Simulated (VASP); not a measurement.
A run of VASP 6.6.1:

File INCAR:

```
PREC = Accurate
ENCUT = 500
EDIFF = 1E-6
ISMEAR = -1
SIGMA = 0.1
LREAL = F
LASPH = T
NELM = 120
ALGO = Normal
ISIF = 2
LWAVE = F
LCHARG = F
GGA = RE
NBANDS = 17
GGA_COMPAT = F
```

KPOINTS

```
Automatic mesh
0
Gamma
  12 12 11
```

File POSCAR:

```
Hf
1.0
   -3.4648135519      3.9351429936      1.5395624336
    3.9351429936     -3.4648135519      1.5395624336
    2.2006402458      2.2006402458     -0.6781531996
Hf
2
Direct
    0.0201582992      0.9798417008      1.0000000000
    0.7298417008      0.2701582992      0.5000000000
```

Potentials or basis: VASP PAW PBE potentials, release 64 (Hf_pv).

Command:

```bash
$ cat potpaw_PBE.64/Hf_pv/POTCAR > POTCAR
$ mpirun -np 1 vasp_std > vasp.out
```

Hardware: 1 thread of Oxide Virtual Turin-like Processor, with other jobs on the host.

Task: How long does it take, and how much memory?

Result: Run time: 4.6 min on 1 thread of Oxide Virtual Turin-like Processor, on a shared host, peak memory 0.4 GiB. Counts: scf iterations 12, k points 433.
